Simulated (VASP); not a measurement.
A run of VASP 6.6.1 is set up as follows.

Contents of INCAR:

```
SYSTEM = YbSe2
PREC = Accurate
ENCUT = 520
EDIFF = 1E-7
ISMEAR = 0
SIGMA = 0.05
LREAL = .FALSE.
LASPH = .TRUE.
NELM = 150
ALGO = Normal
ISIF = 2
LWAVE = .FALSE.
LCHARG = .FALSE.
ISPIN = 2
MAGMOM = 1 0 0
LORBIT = 11
LMAXMIX = 6
GGA = RE
NBANDS = 29
```

The input KPOINTS:

```
regular mesh
0
G
  10 10 10
  0 0 0
```

Contents of POSCAR:

```
YbSe2
1.0
    0.0000000000      3.4085997213      3.4085997213
    3.4085997213      0.0000000000      3.4085997213
    3.4085997213      3.4085997213      0.0000000000
Yb Se
1 2
Direct
    0.0000000000      0.0000000000      0.0000000000
    0.2500000000      0.2500000000      0.2500000000
    0.7500000000      0.7500000000      0.7500000000
```

Potentials or basis: VASP PAW PBE potentials, release 64 (Yb, Se).

Launch:

```console
$ cat potpaw_PBE.64/Yb/POTCAR potpaw_PBE.64/Se/POTCAR > POTCAR
$ mpirun -np 1 vasp_std > vasp.out
```

Task: Estimate the band gap on the k mesh.

Result: Zero (filled and empty bands overlap).

Task: Predict the net moment.

Result: -0.01 μB per cell.

Task: Predict the pressure.

Result: 1.6 GPa.

Caveat: the PAW data sets were made with another functional, which shifts forces and pressure a little; spin-orbit coupling is left out, which moves the levels of the heavy elements. With open d or f shells a metallic result of revPBE can be an artefact of self-interaction; +U or a hybrid may open a gap.

The revPBE single point behind this (3 atoms in its input) took 19 min (wall time) on one MPI rank of virtual AMD Turin. The host was shared with other jobs, which can slow a run.
